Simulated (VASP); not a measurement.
# WS2 (P6_3/mmc) in VASP: a series of runs

WS2 is run at these levels: PBE+D3(BJ); tasks: relaxation of shape and atoms at fixed volume, single point.

Everything below comes from runs of VASP 6.6.1. Logs are shortened: lines on timing, memory, paths and dates and some standing lists are left out, and cuts for length are marked.

**1. The cell of the first run**

The structure is hexagonal, space group P6_3/mmc (No. 194). Conventional cell: a = 3.185 Å, b = 3.185 Å, c = 12.264 Å, α = 90.00°, β = 90.00°, γ = 120.00°. W (site symmetry -6m2) has 6 S at 2.43 Å and 6 W at 3.19 Å within 3.2 Å. Within 3.2 Å of S (site symmetry 3m) lie 3 W at 2.43 Å and 7 S at 3.18 to 3.19 Å.

**2. Relaxation of shape and atoms at fixed volume, PBE+D3(BJ) (17.96 Å³/atom)**

INCAR

```
SYSTEM = WS2
PREC = Accurate ; ENCUT = 600
EDIFF = 1E-7 ; ISMEAR = 0
SIGMA = 0.02 ; LREAL = .FALSE.
LASPH = .TRUE. ; NELM = 60
ALGO = Normal ; ISIF = 4
LWAVE = .FALSE. ; LCHARG = .FALSE.
GGA = PE ; IVDW = 12
IBRION = 2 ; NSW = 50
EDIFFG = -0.01
```

KPOINTS

```
regular mesh
0
G
  12 12 4
  0 0 0
```

POSCAR

```
WS2
1.0
    3.1850169599      0.0000000000      0.0000000000
   -1.5925084800      2.7583055988      0.0000000000
    0.0000000000      0.0000000000     12.2635307616
W S
2 4
Direct
    0.3333333333      0.6666666667      0.2500000000
    0.6666666667      0.3333333333      0.7500000000
    0.3333333333      0.6666666667      0.6203061930
    0.6666666667      0.3333333333      0.1203061930
    0.3333333333      0.6666666667      0.8796938070
    0.6666666667      0.3333333333      0.3796938070
```

Potentials or basis: VASP PAW PBE potentials, release 64 (W_sv, S).

On the command line:

```bash
$ cat potpaw_PBE.64/W_sv/POTCAR potpaw_PBE.64/S/POTCAR > POTCAR
$ mpirun -np 1 vasp_std > vasp.out
```

OUTCAR:

```text
SYSTEM = WS2
   PREC = Accurate
   ENCUT = 600
   EDIFF = 1E-7
   ISMEAR = 0
   LREAL = .FALSE.
   LASPH = .TRUE.
   NELM = 60
   ISIF = 4
   GGA = PE
   IVDW = 12
   IBRION = 2
   NSW = 50
   EDIFFG = -0.01
 IVDW          = 12

 ion  position               nearest neighbor table
   1  0.333  0.667  0.250-   4 2.43   6 2.43   4 2.43   6 2.43   4 2.43   6 2.43
   2  0.667  0.333  0.750-   3 2.43   5 2.43   3 2.43   5 2.43   3 2.43   5 2.43
   3  0.333  0.667  0.620-   2 2.43   2 2.43   2 2.43
   4  0.667  0.333  0.120-   1 2.43   1 2.43   1 2.43
   5  0.333  0.667  0.880-   2 2.43   2 2.43   2 2.43
   6  0.667  0.333  0.380-   1 2.43   1 2.43   1 2.43

  LATTYP: Found a hexagonal cell.
 ALAT       =     3.1850169599
 C/A-ratio  =     3.8503816199

  Lattice vectors:

 A1 = (   3.1850169599,   0.0000000000,   0.0000000000)
 A2 = (  -1.5925084800,   2.7583055988,   0.0000000000)
 A3 = (   0.0000000000,   0.0000000000,  12.2635307616)

Analysis of symmetry for initial positions (statically):
=====================================================================
 Subroutine PRICEL returns:
 Original cell was already a primitive cell.

 Routine SETGRP: Setting up the symmetry group for a
 hexagonal supercell.

 Subroutine GETGRP returns: Found 24 space group operations
 (whereof 12 operations were pure point group operations)
 out of a pool of 24 trial point group operations.

The static configuration has the point symmetry D_3d.
 The point group associated with its full space group is D_6h.

Analysis of symmetry for dynamics (positions and initial velocities):
=====================================================================
 Subroutine PRICEL returns:
 Original cell was already a primitive cell.

 Routine SETGRP: Setting up the symmetry group for a
 hexagonal supercell.

 Subroutine GETGRP returns: Found 24 space group operations
 (whereof 12 operations were pure point group operations)
 out of a pool of 24 trial point group operations.

The dynamic configuration has the point symmetry D_3d.
 The point group associated with its full space group is D_6h.

 Subroutine INISYM returns: Found 24 space group operations
 (whereof 12 operations are pure point group operations),
 and found     1 'primitive' translations

----------------------------------------------------------------------------------------

                                     Primitive cell

  volume of cell :     107.7382

  direct lattice vectors                    reciprocal lattice vectors
     3.185016960  0.000000000  0.000000000     0.313970071  0.181270705  0.000000000
    -1.592508480  2.758305599  0.000000000     0.000000000  0.362541410  0.000000000
     0.000000000  0.000000000 12.263530762     0.000000000  0.000000000  0.081542585

  length of vectors
     3.185016960  3.185016960 12.263530762     0.362541410  0.362541410  0.081542585

  position of ions in fractional coordinates (direct lattice)
     0.333333333  0.666666667  0.250000000
     0.666666667  0.333333333  0.750000000
     0.333333333  0.666666667  0.620306193
     0.666666667  0.333333333  0.120306193
     0.333333333  0.666666667  0.879693807
     0.666666667  0.333333333  0.379693807

  ion indices of the primitive-cell ions
   primitive index   ion index
                 1           1
                 2           2
                 3           3
                 4           4
                 5           5
                 6           6

----------------------------------------------------------------------------------------

 KPOINTS: regular mesh

Automatic generation of k-mesh.
 Grid dimensions read from file:
 generate k-points for:   12   12    4

 Generating k-lattice:

  Cartesian coordinates                     Fractional coordinates (reciprocal lattice)
     0.026164173  0.015105892  0.000000000     0.083333333  0.000000000  0.000000000
     0.000000000  0.030211784  0.000000000     0.000000000  0.083333333  0.000000000
     0.000000000  0.000000000  0.020385646     0.000000000  0.000000000  0.250000000

  Length of vectors
     0.030211784  0.030211784  0.020385646

  Shift w.r.t. Gamma in fractional coordinates (k-lattice)
     0.000000000  0.000000000  0.000000000

 Subroutine IBZKPT returns following result:
 ===========================================

 Found     57 irreducible k-points:

 Following reciprocal coordinates:
            Coordinates               Weight
  0.000000  0.000000  0.000000      1.000000
  0.083333 -0.000000  0.000000      6.000000
  0.166667  0.000000  0.000000      6.000000
  0.250000  0.000000  0.000000      6.000000
  0.333333  0.000000  0.000000      6.000000
  0.416667  0.000000  0.000000      6.000000
[... 16 lines left out ...]
  0.250000  0.000000  0.250000     12.000000
  0.333333  0.000000  0.250000     12.000000
 [... further k-points ...]
   k-points           NKPTS =     57   k-points in BZ     NKDIM =     57   number of bands    NBANDS=     31
[... 64 lines left out ...]
  ---------------------------------------------------
  free energy    TOTEN  =       -47.22406223 eV

  energy without entropy =      -47.22406223  energy(sigma->0) =      -47.22406223

------------------------ aborting loop because EDIFF is reached ----------------------------------------

 Edisp (eV)   -2.53108

 E8    (eV) :    -1.0634

  FORCE on cell =-STRESS in cart. coord.  units (eV):
  Direction    XX          YY          ZZ          XY          YZ          ZX
  --------------------------------------------------------------------------------------
  -------------------------------------------------------------------------------------
  Total      -3.02425    -3.02425    -3.38325     0.00000    -0.00000    -0.00000
  in kB     -44.97373   -44.97373   -50.31240     0.00000    -0.00000    -0.00000
  external pressure =      -46.75 kB  Pullay stress =        0.00 kB

 VOLUME and BASIS-vectors are now :
 -----------------------------------------------------------------------------
  energy-cutoff  :      600.00
  volume of cell :      107.74
      direct lattice vectors                 reciprocal lattice vectors
     3.185016960  0.000000000  0.000000000     0.313970071  0.181270705  0.000000000
    -1.592508480  2.758305599  0.000000000     0.000000000  0.362541410  0.000000000
     0.000000000  0.000000000 12.263530762     0.000000000  0.000000000  0.081542585
[... 133 lines left out ...]
 POSITION                                       TOTAL-FORCE (eV/Angst)
 -----------------------------------------------------------------------------------
     -0.00000      1.83342      3.08414        -0.000000     -0.000000     -0.000000
      1.58779      0.91671      9.25241        -0.000000      0.000000     -0.000000
     -0.00000      1.83342      7.68245         0.000000     -0.000000      0.009850
      1.58779      0.91671      1.51417         0.000000     -0.000000      0.009850
     -0.00000      1.83342     10.82238        -0.000000      0.000000     -0.009850
      1.58779      0.91671      4.65410        -0.000000      0.000000     -0.009850
 -----------------------------------------------------------------------------------
    total drift:                               -0.000000      0.000000     -0.000000

  FREE ENERGIE OF THE ION-ELECTRON SYSTEM (eV)
  ---------------------------------------------------
  free  energy   TOTEN  =       -49.7866202724 eV

  energy  without entropy=      -49.7866202724  energy(sigma->0) =      -49.78662027

--------------------------------------- Ionic step        5  -------------------------------------------

 number of electron      51.9999993 magnetization

 Free energy of the ion-electron system (eV)
  ---------------------------------------------------
  ext. energy  EPLUGINS =         0.00000000
  ---------------------------------------------------
  free energy    TOTEN  =       -47.26011147 eV

  energy without entropy =      -47.26011147  energy(sigma->0) =      -47.26011147

 E-fermi :   7.4171     XC(G=0): -10.8805

 val. band max:        7.2884634737   @ k =   0.0000   0.0000   0.0000
 cond. band min:       8.3141564533   @ k =   0.1667   0.1667   0.0000
 fundamental gap:      1.0256929796
 Fermi energy:         7.4170612571

 k-point     1 :       0.0000    0.0000    0.0000
  band No.  band energies     occupation
      1     -67.3091      2.00000
      2     -67.3090      2.00000
      3     -31.5568      2.00000
      4     -31.5567      2.00000
      5     -31.3901      2.00000
      6     -31.3901      2.00000
[... 805 lines left out ...]
     30       9.5671      0.00000
     31      10.2641      0.00000

 [... further k-points ...]

------------------------ aborting loop because EDIFF is reached ----------------------------------------

 Edisp (eV)   -2.52891

 E8    (eV) :    -1.0623

  FORCE on cell =-STRESS in cart. coord.  units (eV):
  Direction    XX          YY          ZZ          XY          YZ          ZX
  --------------------------------------------------------------------------------------
  -------------------------------------------------------------------------------------
  Total      -0.79785    -0.79785    -0.78757     0.00000    -0.00000     0.00000
  in kB     -11.86486   -11.86486   -11.71192     0.00000    -0.00000     0.00000
  external pressure =      -11.81 kB  Pullay stress =        0.00 kB

 VOLUME and BASIS-vectors are now :
 -----------------------------------------------------------------------------
  energy-cutoff  :      600.00
  volume of cell :      107.74
      direct lattice vectors                 reciprocal lattice vectors
     3.165259610  0.000000000 -0.000000000     0.315929852  0.182402185 -0.000000000
    -1.582629805  2.741195232 -0.000000000    -0.000000000  0.364804370  0.000000000
     0.000000000 -0.000000000 12.417104935     0.000000000  0.000000000  0.080534070

 POSITION                                       TOTAL-FORCE (eV/Angst)
 -----------------------------------------------------------------------------------
     -0.00000      1.82746      3.10428         0.000000      0.000000      0.000000
      1.58263      0.91373      9.31283        -0.000000     -0.000000      0.000000
     -0.00000      1.82746      7.73947        -0.000000      0.000000     -0.007685
      1.58263      0.91373      1.53092        -0.000000      0.000000     -0.007685
     -0.00000      1.82746     10.88619         0.000000     -0.000000      0.007685
      1.58263      0.91373      4.67763         0.000000     -0.000000      0.007685
 -----------------------------------------------------------------------------------
    total drift:                               -0.000000      0.000000     -0.000000

  FREE ENERGIE OF THE ION-ELECTRON SYSTEM (eV)
  ---------------------------------------------------
  free  energy   TOTEN  =       -49.7890211280 eV

  energy  without entropy=      -49.7890211280  energy(sigma->0) =      -49.78902113

 reached required accuracy - stopping structural energy minimisation
```

It took 6 min on 1 thread of Intel Xeon 6975P-C (Granite Rapids), shared host; peak memory 0.41 GiB.

Results:

```
Free energy                  : -49.7890 eV
Energy gained by relaxing    : 5.6 meV/atom
Ionic steps                  : 5
Pressure after relaxing      : -1.2 GPa
Largest force after relaxing : 0.008 eV/Å
Band gap on the k mesh       : 1.03 eV (least direct gap 1.81 eV)
Dispersion energy per atom   : -0.421 eV
```

Forces in eV/Å, atoms in the order of the input:
```
W    0.000  0.000  0.000
W    0.000  0.000  0.000
S    0.000  0.000 -0.008
S    0.000  0.000 -0.008
S    0.000  0.000  0.008
S    0.000  0.000  0.008
```

The path:
| step | energy change (eV) | largest force (eV/Å) | pressure (GPa) | volume (Å³) |
| --- | --- | --- | --- | --- |
| 1 | 0.0000 | 0.4932 | -4.68 | 107.74 |
| 2 | -0.0218 | 0.0124 | -2.29 | 107.74 |
| 3 | -0.0220 | 0.0316 | -2.50 | 107.74 |
| 4 | -0.0315 | 0.0099 | -1.79 | 107.74 |
| 5 | -0.0339 | 0.0077 | -1.18 | 107.74 |

Final structure:
```cif
data_structure
_symmetry_space_group_name_H-M 'P 1'
_symmetry_Int_Tables_number 1
_cell_length_a 3.1653
_cell_length_b 3.1653
_cell_length_c 12.4171
_cell_angle_alpha 90.000
_cell_angle_beta 90.000
_cell_angle_gamma 120.000
_cell_volume 107.74
loop_
_atom_site_label
_atom_site_type_symbol
_atom_site_fract_x
_atom_site_fract_y
_atom_site_fract_z
_atom_site_occupancy
W1 W 0.33333 0.66667 0.25000 1
W2 W 0.66667 0.33333 0.75000 1
S1 S 0.33333 0.66667 0.62329 1
S2 S 0.66667 0.33333 0.12329 1
S3 S 0.33333 0.66667 0.87671 1
S4 S 0.66667 0.33333 0.37671 1
```

Levels at points of the mesh, in eV from the valence-band top:
```
           k point  band 24  band 25  band 26  band 27  band 28  band 29
(0.00, 0.00, 0.00)    -1.53    -1.15     0.00     2.31     2.31     2.32
(0.50, 0.00, 0.00)    -1.75    -1.66    -1.49     2.32     2.36     2.61
(0.00, 0.00, 0.50)    -2.18    -0.31    -0.31     2.31     2.31     2.31
(0.50, 0.00, 0.50)    -1.85    -1.56    -1.56     2.33     2.33     2.77
```

Caveat: spin-orbit coupling is left out, which moves the levels of the heavy elements.

**3. Single point, PBE+D3(BJ)**

This run uses another cell than the first one, of 17.43 Å³/atom.

INCAR

```
SYSTEM = WS2
ALGO     = Normal         ! electronic algorithm
EDIFF    = 1E-6           ! SCF threshold, eV
ENCUT    = 500            ! plane-wave cutoff, eV
GGA      = PE             ! functional
GGA_COMPAT= .FALSE.      
ISIF     = 2              ! what is computed and relaxed
ISMEAR   = 0              ! smearing method
IVDW     = 12             ! dispersion correction
LASPH    = .TRUE.         ! aspherical terms in the spheres
LCHARG   = .FALSE.        ! write CHGCAR
LREAL    = .FALSE.        ! projectors in reciprocal space
LWAVE    = .FALSE.        ! write WAVECAR
NBANDS   = 35             ! bands
NELM     = 120            ! most SCF steps
PREC     = Accurate       ! precision mode
SIGMA    = 0.02           ! smearing width, eV
```

KPOINTS

```
k-points
0
G
  6 6 2
  0 0 0
```

POSCAR

```
WS2
1.0
    3.1537892883      0.0000000000      0.0000000000
   -1.5768946441      2.7312616418      0.0000000000
    0.0000000000      0.0000000000     12.1432920176
W S
2 4
Direct
    0.3333333333      0.6666666667      0.2500000000
    0.6666666667      0.3333333333      0.7500000000
    0.3333333333      0.6666666667      0.6203061894
    0.6666666667      0.3333333333      0.1203061894
    0.3333333333      0.6666666667      0.8796938106
    0.6666666667      0.3333333333      0.3796938106
```

Potentials or basis: VASP PAW PBE potentials, release 64 (W_sv, S).

On the command line:

```bash
$ cat potpaw_PBE.64/W_sv/POTCAR potpaw_PBE.64/S/POTCAR > POTCAR
$ mpirun -np 1 vasp_std > vasp.out
```

It took 31 s on 1 thread of Intel Xeon 8481C, shared host; peak memory 0.24 GiB.

The run converged. Its results:

```yaml
Free_energy: -49.7959 eV
Pressure: 0.0 GPa
Largest_force: 0.005 eV/Å
Band_gap_on_the_k_mesh: 0.91 eV (least direct gap 1.83 eV)
Dispersion_energy_per_atom: -0.435 eV
```

Forces on the atoms (eV/Å):
```
W    0.000  0.000  0.000
W    0.000  0.000  0.000
S    0.000  0.000 -0.005
S    0.000  0.000 -0.005
S    0.000  0.000  0.005
S    0.000  0.000  0.005
```

Levels at points of the mesh, in eV from the valence-band top:
| k point | band 22 | band 23 | band 24 | band 25 | band 26 | band 27 | band 28 | band 29 | band 30 | band 31 |
| --- | --- | --- | --- | --- | --- | --- | --- | --- | --- | --- |
| (0.00, 0.00, 0.00) | -2.20 | -2.20 | -1.42 | -1.28 | 0.00 | 2.27 | 2.27 | 2.28 | 2.28 | 2.28 |
| (0.50, 0.00, 0.00) | -2.80 | -2.03 | -1.78 | -1.77 | -1.56 | 2.29 | 2.35 | 2.55 | 2.89 | 3.07 |
| (0.00, 0.00, 0.50) | -2.24 | -2.24 | -2.24 | -0.31 | -0.31 | 2.25 | 2.25 | 2.25 | 2.25 | 2.42 |
| (0.50, 0.00, 0.50) | -2.96 | -1.90 | -1.90 | -1.65 | -1.65 | 2.32 | 2.32 | 2.75 | 2.75 | 3.40 |

Caveat: spin-orbit coupling is left out, which moves the levels of the heavy elements.

**4. Single point, PBE+D3(BJ)**

This run uses another cell than the first one, of 17.43 Å³/atom.

INCAR

```
ALGO = Normal
EDIFF = 1E-6
ENCUT = 500
GGA = PE
GGA_COMPAT = F
ISIF = 2
ISMEAR = 0
IVDW = 12
LASPH = T
LCHARG = F
LREAL = F
LWAVE = F
NBANDS = 35
NELM = 120
PREC = Accurate
SIGMA = 0.01
```

KPOINTS

```
k-points
0
Gamma
  12 12 4
```

POSCAR

```
WS2
1.0
    3.1537892971      0.0000000000      0.0000000000
   -1.5768946485      2.7312616495      0.0000000000
    0.0000000000      0.0000000000     12.1432918200
W S
2 4
Direct
    0.3333333333      0.6666666667      0.2500000000
    0.6666666667      0.3333333333      0.7500000000
    0.3333333333      0.6666666667      0.6203061868
    0.6666666667      0.3333333333      0.1203061868
    0.3333333333      0.6666666667      0.8796938132
    0.6666666667      0.3333333333      0.3796938132
```

On the command line:

```bash
$ cat potpaw_PBE.64/W_sv/POTCAR potpaw_PBE.64/S/POTCAR > POTCAR
$ mpirun -np 1 vasp_std > vasp.out
```

It took 2.7 min on 1 thread of Intel Xeon Platinum 8259CL at 2.50GHz (Skylake/Cascade Lake), shared host; peak memory 0.32 GiB.

Results (log left out):

```yaml
Free_energy: -49.7994 eV
Pressure: 0.0 GPa
Band_gap_on_the_k_mesh: 0.91 eV (least direct gap 1.84 eV)
Dispersion_energy_per_atom: -0.435 eV
```

Levels at points of the mesh, in eV from the valence-band top:
```
           k point  band 24  band 25  band 26  band 27  band 28  band 29
(0.00, 0.00, 0.00)    -1.42    -1.28     0.00     2.26     2.26     2.28
(0.50, 0.00, 0.00)    -1.78    -1.77    -1.56     2.29     2.34     2.55
(0.00, 0.00, 0.50)    -2.24    -0.31    -0.31     2.25     2.25     2.25
(0.50, 0.00, 0.50)    -1.90    -1.65    -1.65     2.31     2.31     2.75
```

Caveat: spin-orbit coupling is left out, which moves the levels of the heavy elements.

**5. Overview**

| task | cell | k mesh | cutoff (eV) | smearing | gap on the mesh (eV) | pressure (GPa) |
| --- | --- | --- | --- | --- | --- | --- |
| relaxation of shape and atoms at fixed volume | relaxed from a = 3.185, b = 3.185, c = 12.264 Å, angles 90.0, 90.0, 120.0°, 6 atoms | 12 × 12 × 4 | 600 | gaussian 0.02 eV | 1.03 | -1.2 |
| single point | a = 3.154, b = 3.154, c = 12.143 Å, angles 90.0, 90.0, 120.0°, 6 atoms | 6 × 6 × 2 | 500 | gaussian 0.02 eV | 0.91 | 0.0 |
| single point | a = 3.154, b = 3.154, c = 12.143 Å, angles 90.0, 90.0, 120.0°, 6 atoms | 12 × 12 × 4 | 500 | gaussian 0.01 eV | 0.91 | 0.0 |

Alike in all rows: level PBE+D3(BJ); potentials or basis VASP PAW PBE potentials, release 64 (W_sv, S); no spin polarisation.

Caveats: spin-orbit coupling is left out, which moves the levels of the heavy elements.

Absolute energies hang on the potentials; compare differences alone.
